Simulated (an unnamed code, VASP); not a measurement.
## Li: VASP beside the unnamed code

```
CELL_PARAMETERS angstrom
1.51885 0.87691 7.43339
-1.51885 0.87691 7.43339
0.00000 -1.75381 7.43339
ATOMIC_POSITIONS crystal
Li 0.00000 0.00000 0.00000
Li 0.22200 0.22200 0.22200
Li 0.77800 0.77800 0.77800
```

Change from the starting cell: volume scaled by 0.94, crystal datasets.

Alike in both runs: task electric field gradients; functional PBEsol; k mesh 12 × 12 × 12; occupations fermi-dirac, width 0.05 eV; no spin polarisation.

|  | VASP | unnamed code |
| --- | --- | --- |
| version | VASP 6.6.1 | unnamed code |
| potentials or method | VASP PAW PBE potentials, release 64 (Li_sv), cutoff 520 eV | all-electron PAW with datasets made for the crystal, scalar-relativistic |

```tsv
	VASP	unnamed code	unnamed code less VASP
rms of the force components (eV/Å)	0.005	0.005	-0.0001
```

VASP's potentials were made for PBE, not for PBEsol. Atom by atom the forces differ by 0.000 eV/Å (rms over components). The unnamed code ran all-electron here, and VASP with PAW potentials.

Noted on VASP's run: the cutoff is under 1.25 times that of the potentials, so the pressure is a little rough.

Time and hardware:

- unnamed code: 4.5 s of wall time on 1 thread of an Intel Xeon Platinum 8375C (Ice Lake), started by `dft run input.yaml --threads 1 --pin off --max-ram 6144MiB --backend cpu --events-out ev --progress --plain --runs-dir out`.

Each time is that of a single run on a host shared with other jobs, which can slow it. A run may also have computed things that aren't shown. The unnamed code was a development build.
